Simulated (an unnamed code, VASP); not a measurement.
## Ga2O3 in VASP and in the unnamed code

```
Ga O
1.0
     2.49233    1.43895    4.48022
    -2.49233    1.43895    4.48022
     0.00000   -2.87789    4.48022
Ga O
4 6
Direct
  0.85562 0.85562 0.85562
  0.64438 0.64438 0.64438
  0.14438 0.14438 0.14438
  0.35562 0.35562 0.35562
  0.05277 0.44723 0.75000
  0.75000 0.05277 0.44723
  0.44723 0.75000 0.05277
  0.94723 0.55277 0.25000
  0.25000 0.94723 0.55277
  0.55277 0.25000 0.94723
```

Change from the starting cell: strained cell.

Alike in both runs: functional LDA; k mesh 6 × 6 × 6; occupations gaussian, width 0.02 eV; no spin polarisation.

The unnamed code relaxed the structure, and its values are those at the end. VASP's run is a single point on that final structure, the one shown.

|  | VASP | unnamed code |
| --- | --- | --- |
| version | VASP 6.6.1 | unnamed code |
| potentials or method | VASP PAW LDA potentials, release 64 (Ga_d, O), cutoff 520 eV | scalar-relativistic, plane waves, PAW |
| valence electrons in the cell | 88 | 88 |

|  | VASP | unnamed code | unnamed code less VASP |
| --- | --- | --- | --- |
| gap on the k mesh at the Fermi level (eV) | 2.80 | 2.78 | -0.014 |
| least direct gap on the mesh (eV) | 3.06 | 3.04 | -0.015 |
| pressure (GPa) | -3.5 | -5.4 | -1.94 |
| rms of the force components (eV/Å) | 0.012 | 0.000 | -0.0123 |

LDA's correlation is that of Perdew and Zunger in VASP and of Perdew and Wang (1992) in the unnamed code. The unnamed code's warnings: stress scf threshold loose.

Time and hardware:

- unnamed code: 6.9 s of wall time on 8 threads of an Arm Neoverse V2, started by `dft run input.yaml --threads 8 --pin off --max-ram 22528MiB --backend cpu --events-out ev --progress --plain --runs-dir out`.

Each run was timed once on a host shared with other jobs, which can slow it. The unnamed code's time covers its whole relaxation, of 5 steps. The unnamed code was a development build. These times show the scale of the cost.
